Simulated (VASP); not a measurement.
Here is a VASP 6.6.1 calculation.

The input INCAR:

```
ALGO     = Normal         # electronic algorithm
EDIFF    = 1E-6           # SCF threshold, eV
ENCUT    = 500            # plane-wave cutoff, eV
GGA      = PE             # functional
GGA_COMPAT= F            
ISIF     = 2              # what is computed and relaxed
ISMEAR   = 0              # smearing method
LASPH    = T              # aspherical terms in the spheres
LCHARG   = F              # write CHGCAR
LREAL    = F              # projectors in reciprocal space
LWAVE    = F              # write WAVECAR
NBANDS   = 34             # bands
NELM     = 120            # most SCF steps
PREC     = Accurate       # precision mode
SIGMA    = 0.2            # smearing width, eV
```

File KPOINTS:

```
k-points
0
Gamma
  4 4 3
```

The input POSCAR:

```
ScAg3B2
1.0
    4.6422027738      0.0000000000      0.0000000000
    0.0000000000      4.6422027738      0.0000000000
    0.0000000000      0.0000000000      4.4250057697
Sc Ag B
1 3 2
Direct
    0.0000000000      0.0000000000      0.0712621929
    0.5000000000      0.5000000000      0.0680049594
    0.5000000000      0.0000000000      0.5700837723
    0.0000000000      0.5000000000      0.5700837723
    0.5000000000      0.0000000000      0.0701684965
    0.0000000000      0.5000000000      0.0701684965
```

Potentials or basis: VASP PAW PBE potentials, release 64 (Sc_sv, Ag, B).

Run with:

```bash
$ cat potpaw_PBE.64/Sc_sv/POTCAR potpaw_PBE.64/Ag/POTCAR potpaw_PBE.64/B/POTCAR > POTCAR
$ mpirun -np 1 vasp_std > vasp.out
```

Problem. What does it give for the band gap on the k mesh?

Solution. Zero (bands 25 and 26 overlap by 1.35 eV).

Problem. What does it give for the largest force?

Solution. 0.014 eV/Å.

Forces on the atoms (eV/Å):
```
Sc   0.000  0.000 -0.014
Ag   0.000  0.000  0.009
Ag   0.000  0.000  0.004
Ag   0.000  0.000  0.004
B    0.000  0.000 -0.001
B    0.000  0.000 -0.001
```

Caveat: the k points lie up to 0.47 Å⁻¹ apart, too coarse for converged energies and pressures of a metal.

Cost: the PBE single point behind this (6 atoms in its input) needed 20 s (wall time) on one MPI rank of Intel Xeon 8481C. The host was shared with other jobs, which can slow a run.
